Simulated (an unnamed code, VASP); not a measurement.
# One calculation of Na, two programs

```
Na
1.0
    -2.07515    2.07515    2.11750
     2.07515   -2.07515    2.11750
     2.07515    2.07515   -2.11750
Na
1
Direct
  0.00000 0.00000 0.00000
```

Change from the starting cell: equal xx and yy strain of -2 %.

Alike in both runs: task single point; functional PBE; k mesh 12 × 12 × 12; occupations fermi-dirac, width 0.05 eV; no spin polarisation.

|  | VASP | unnamed code |
| --- | --- | --- |
| version | VASP 6.6.1 | unnamed code |
| potentials or method | VASP PAW PBE potentials, release 64 (Na_pv), cutoff 520 eV | all-electron LAPW, scalar-relativistic |

|  | VASP | unnamed code | unnamed code less VASP |
| --- | --- | --- | --- |
| pressure (GPa) | 0.1 | 0.1 | +0.04 |

The unnamed code ran all-electron here, and VASP with PAW potentials.

How long it took:

- unnamed code: 5.3 s of wall time on 1 thread of an AMD EPYC 7B13 (Zen 3), started by `dft run input.yaml --threads 1 --pin off --max-ram 3072MiB --backend cpu --events-out ev --progress --plain --runs-dir out`.

Each time is that of a single run on a shared host, so it is rough. A run may also have computed things that aren't shown. The unnamed code was a development build.
